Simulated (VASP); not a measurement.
# Sb in VASP: single point with PBE

Aim: the single point of Sb with PBE.

Everything below comes from runs of VASP 6.6.1. Logs are shortened: lines on timing, memory, paths and dates and some standing lists are left out, and cuts for length are marked.

## 1. The cell of the first run

The cell holds a slab with vacuum, 1 atom: a = 3.125 Å, b = 3.125 Å, c = 16.000 Å, α = 90.00°, β = 90.00°, γ = 120.00°.

## 2. Single point, PBE, non-collinear spin, zero start, spin-orbit coupling

Contents of INCAR:

```
SYSTEM = Sb
  ALGO = Normal
  DIPOL = 0.5 0.5 0.500
  EDIFF = 1E-6
  ENCUT = 400
  GGA = PE
  GGA_COMPAT = .FALSE.
  IDIPOL = 3
  ISIF = 2
  ISMEAR = -1
  LASPH = .TRUE.
  LCHARG = .FALSE.
  LDIPOL = .TRUE.
  LNONCOLLINEAR = .TRUE.
  LORBIT = 11
  LORBMOM = .TRUE.
  LREAL = .FALSE.
  LSORBIT = .TRUE.
  LWAVE = .FALSE.
  MAGMOM = 0 0 0
  NBANDS = 16
  NELM = 200
  NELMDL = -8
  PREC = Accurate
  SIGMA = 0.02
```

Contents of KPOINTS:

```
k-points
0
G
  12 12 1
  0 0 0
```

Contents of POSCAR:

```
Sb
1.0
    3.1254669519      0.0000000000      0.0000000000
   -1.5627334760      2.7067337790      0.0000000000
    0.0000000000      0.0000000000     16.0000000000
Sb
1
Direct
    0.0000000000      0.0000000000      0.5000000000
```

Potentials or basis: VASP PAW PBE potentials, release 64 (Sb).

Started as:

```
$ cat potpaw_PBE.64/Sb/POTCAR > POTCAR
$ mpirun -np 1 vasp_ncl > vasp.out
```

OUTCAR:

```text
SYSTEM = Sb
   EDIFF = 1E-6
   ENCUT = 400
   GGA = PE
   ISIF = 2
   ISMEAR = -1
   LASPH = .TRUE.
   LNONCOLLINEAR = .TRUE.
   LORBIT = 11
   LREAL = .FALSE.
   LSORBIT = .TRUE.
   NELM = 200
   NELMDL = -8
   PREC = Accurate

 ion  position               nearest neighbor table
   1  0.000  0.000  0.500-

  LATTYP: Found a hexagonal cell.
 ALAT       =     3.1254669519
 C/A-ratio  =     5.1192350603

  Lattice vectors:

 A1 = (   3.1254669519,   0.0000000000,   0.0000000000)
 A2 = (  -1.5627334760,   2.7067337790,   0.0000000000)
 A3 = (   0.0000000000,   0.0000000000,  16.0000000000)

Analysis of symmetry for initial positions (statically):
=====================================================================
 Subroutine PRICEL returns:
 Original cell was already a primitive cell.

 Routine SETGRP: Setting up the symmetry group for a
 hexagonal supercell.

 Subroutine GETGRP returns: Found 24 space group operations
 (whereof 24 operations were pure point group operations)
 out of a pool of 24 trial point group operations.

The static configuration has the point symmetry D_6h.

Analysis of symmetry for dynamics (positions and initial velocities):
=====================================================================
 Subroutine PRICEL returns:
 Original cell was already a primitive cell.

 Routine SETGRP: Setting up the symmetry group for a
 hexagonal supercell.

 Subroutine GETGRP returns: Found 24 space group operations
 (whereof 24 operations were pure point group operations)
 out of a pool of 24 trial point group operations.

The dynamic configuration has the point symmetry D_6h.

Analysis of structural, dynamic, and magnetic symmetry:
=====================================================================
 Subroutine PRICEL returns:
 Original cell was already a primitive cell.

 Routine SETGRP: Setting up the symmetry group for a
 hexagonal supercell.

 Subroutine GETGRP returns: Found 24 space group operations
 (whereof 24 operations were pure point group operations)
 out of a pool of 24 trial point group operations.

The overall configuration has the point symmetry D_6h.

 Subroutine INISYM returns: Found 24 space group operations
 (whereof 24 operations are pure point group operations),
 and found     1 'primitive' translations

----------------------------------------------------------------------------------------

                                     Primitive cell

  volume of cell :     135.3569

  direct lattice vectors                    reciprocal lattice vectors
     3.125466952  0.000000000  0.000000000     0.319952191  0.184724484  0.000000000
    -1.562733476  2.706733779  0.000000000     0.000000000  0.369448968  0.000000000
     0.000000000  0.000000000 16.000000000     0.000000000  0.000000000  0.062500000

  length of vectors
     3.125466952  3.125466952 16.000000000     0.369448968  0.369448968  0.062500000

  position of ions in fractional coordinates (direct lattice)
     0.000000000  0.000000000  0.500000000

  ion indices of the primitive-cell ions
   primitive index   ion index
                 1           1

----------------------------------------------------------------------------------------

 KPOINTS: k-points

Automatic generation of k-mesh.
 Grid dimensions read from file:
 generate k-points for:   12   12    1

 Generating k-lattice:

  Cartesian coordinates                     Fractional coordinates (reciprocal lattice)
     0.026662683  0.015393707  0.000000000     0.083333333  0.000000000  0.000000000
     0.000000000  0.030787414  0.000000000     0.000000000  0.083333333  0.000000000
[... 51 lines left out ...]
   NELM   =    200;   NELMIN=  2; NELMDL= -8     # of ELM steps
   EDIFF  = 0.1E-05   stopping-criterion for ELM
   LREAL  =      F    real-space projection
   EDIFFG = 0.1E-04   stopping-criterion for IOM
   NSW    =      0    number of steps for IOM
   IBRION =     -1    ionic relax: 0-MD 1-quasi-New 2-CG
   NFREE  =      0    steps in history (QN), initial steepest desc. (CG)
   ISIF   =      2    stress and relaxation
   ISYM   =      2    0-nonsym 1-usesym 2-fastsym
   POTIM  = 0.5000    time-step for ionic-motion
   TEBEG  =    0.0;   TEEND  =   0.0 temperature during run
   PSTRESS=    0.0 pullay stress
   NELECT =       5.0000    total number of electrons
   NUPDOWN=      -1.0000    fix difference up-down
   EMIN   =  10.00;   EMAX   =-10.00  energy-range for DOS
   EFERMI =   0.00;   METHOD = LEGACY
   ISMEAR =    -1;   SIGMA  =   0.02  broadening in eV -4-tet -1-fermi 0-gaus
   EFERMI_NEDOS =   21; number of points for ismear=-14 and -15
   IALGO  =     38    algorithm
   IMIX   =      4    mixing-type and parameters
     AMIX     =   0.40;   BMIX     =  1.00
     AMIX_MAG =   1.60;   BMIX_MAG =  1.00
  volume/ion in A,a.u.               =     135.36       913.43
  Fermi-wavevector in a.u.,A,eV,Ry     =   0.545219  1.030315  4.044526  0.297264
  Thomas-Fermi vector in A             =   1.574489
   LORBIT       =     11    0 simple, 1 ext, 2 COOP (PROOUT), +10 PAW based schemes
   GGA     = PE    functional components
   LHFCALC =     F    Hartree Fock is set to
   AEXX    =    0.0000 exact exchange contribution
   IVDW    =     0    specifies the selected vdW correction
   LEPSILON=     F    determine dielectric tensor
   LRPA    =     F    only Hartree local field effects (RPA)
  energy-cutoff  :      400.00
  volume of cell :      135.36
 maximum number of plane-waves:      4954
   NGX = 11   NGY = 11   NGZ = 53

 number of electron       4.9999999 magnetization       0.0000000      0.0000000      0.0000000

 number of electron       4.9999999 magnetization       0.0000000      0.0000000     -0.0000000

 number of electron       4.9999999 magnetization      -0.0000000     -0.0000000      0.0000000

 dipolmoment           0.000000      0.000000     -0.000000 electrons x Angstroem

 Free energy of the ion-electron system (eV)
  ---------------------------------------------------
  ext. energy  EPLUGINS =         0.00000000
  ---------------------------------------------------
  free energy    TOTEN  =        -3.54366446 eV

  energy without entropy =       -3.54165813  energy(sigma->0) =       -3.54266130

 E-fermi :  -1.9586     XC(G=0):  -2.8930

 val. band max:       -1.9731659117   @ k =   0.4167   0.1667   0.0000
 cond. band min:      -1.8917293438   @ k =   0.3333   0.1667   0.0000
 fundamental gap:      0.0814365678
 Fermi energy:        -1.9585845396

 k-point     1 :       0.0000    0.0000    0.0000
  band No.  band energies     occupation
      1     -13.9310      1.00000
      2     -13.9310      1.00000
      3      -5.1120      1.00000
      4      -5.1120      1.00000
      5       1.1490      0.00000
      6       1.1490      0.00000
[... 338 lines left out ...]
      3      -5.3473      1.00000
      4      -5.3473      1.00000
      5      -4.9502      1.00000
      6      -4.9502      1.00000
[... 8 lines left out ...]
     15       7.9405      0.00000
     16       7.9410      0.00000

------------------------ aborting loop because EDIFF is reached ----------------------------------------

 vacuum level on the upper side and lower side of the slab       (xc-potential included)        -0.193        -0.193

  FORCE on cell =-STRESS in cart. coord.  units (eV):
  Direction    XX          YY          ZZ          XY          YZ          ZX
  --------------------------------------------------------------------------------------
  -------------------------------------------------------------------------------------
  Total        0.0639060      0.0639060     -0.0022487     -0.0000000      0.0000000      0.0000000
  in kB        0.7564356      0.7564356     -0.0266167     -0.0000000      0.0000000      0.0000000
  external PRESSURE =       0.4954181 kB  Pullay stress =       0.0000000 kB

 VOLUME and BASIS-vectors are now :
 -----------------------------------------------------------------------------
  energy-cutoff  :      400.00
  volume of cell :      135.36
      direct lattice vectors                 reciprocal lattice vectors
     3.125466952  0.000000000  0.000000000     0.319952191  0.184724484  0.000000000
    -1.562733476  2.706733779  0.000000000     0.000000000  0.369448968  0.000000000
     0.000000000  0.000000000 16.000000000     0.000000000  0.000000000  0.062500000

 POSITION                                       TOTAL-FORCE (eV/Angst)
 -----------------------------------------------------------------------------------
      0.00000      0.00000      8.00000         0.000000      0.000000      0.000000
 -----------------------------------------------------------------------------------
    total drift:                               -0.000000      0.000000     -0.000000

  FREE ENERGIE OF THE ION-ELECTRON SYSTEM (eV)
  ---------------------------------------------------
  free  energy   TOTEN  =        -3.5436644636 eV

  energy  without entropy=       -3.5416581287  energy(sigma->0) =       -3.54266130

 vacuum level on the upper side and lower side of the slab         2.464         2.464

 orbital moment (x)

 # of ion     p       d       tot
 ----------------------------------------
  1         0.000  -0.000   0.000
 ----------------------------------------
            0.000  -0.000   0.000

 orbital moment (y)

 # of ion     p       d       tot
 ----------------------------------------
  1        -0.000  -0.000  -0.000
 ----------------------------------------
           -0.000  -0.000  -0.000

 orbital moment (z)

 # of ion     p       d       tot
 ----------------------------------------
  1         0.000   0.000   0.000
 ----------------------------------------
            0.000   0.000   0.000

 Spin-Orbit-Coupling matrix elements

 Ion:    1  E_soc:     -0.1607555
 l=   1
     0.0000000    -0.0297034    -0.0205819
    -0.0297034     0.0000000    -0.0297034
    -0.0205819    -0.0297034     0.0000000
 l=   2
     0.0000000    -0.0000021     0.0000000    -0.0000021    -0.0002632
    -0.0000021     0.0000000    -0.0000494    -0.0000186    -0.0000021
     0.0000000    -0.0000494     0.0000000    -0.0000494     0.0000000
    -0.0000021    -0.0000186    -0.0000494     0.0000000    -0.0000021
    -0.0002632    -0.0000021     0.0000000    -0.0000021     0.0000000
 l=   3
     0.0000000     0.0000000     0.0000000     0.0000000     0.0000000     0.0000000     0.0000000
     0.0000000     0.0000000     0.0000000     0.0000000     0.0000000     0.0000000     0.0000000
     0.0000000     0.0000000     0.0000000     0.0000000     0.0000000     0.0000000     0.0000000
     0.0000000     0.0000000     0.0000000     0.0000000     0.0000000     0.0000000     0.0000000
     0.0000000     0.0000000     0.0000000     0.0000000     0.0000000     0.0000000     0.0000000
     0.0000000     0.0000000     0.0000000     0.0000000     0.0000000     0.0000000     0.0000000
     0.0000000     0.0000000     0.0000000     0.0000000     0.0000000     0.0000000     0.0000000

 total charge

# of ion       s       p       d       tot
------------------------------------------
    1        1.240   1.078   0.033   2.352

 magnetization (x)

# of ion       s       p       d       tot
------------------------------------------
    1       -0.000  -0.000  -0.000  -0.000

 magnetization (y)

# of ion       s       p       d       tot
------------------------------------------
    1        0.000   0.000  -0.000   0.000

 magnetization (z)

# of ion       s       p       d       tot
------------------------------------------
    1       -0.000   0.000  -0.000   0.000
```

It took 95 s on 1 thread of Intel Xeon 8481C, shared host; peak memory 0.37 GiB.

What came out:

```
Free energy                                           : -3.5437 eV
Net moment                                            : 0.00 μB per cell
Valence electrons inside the program's atomic spheres : Sb 2.35
```

Moments on the atoms (μB; x, y, z):
```
Sb  0.00 0.00 0.00
```
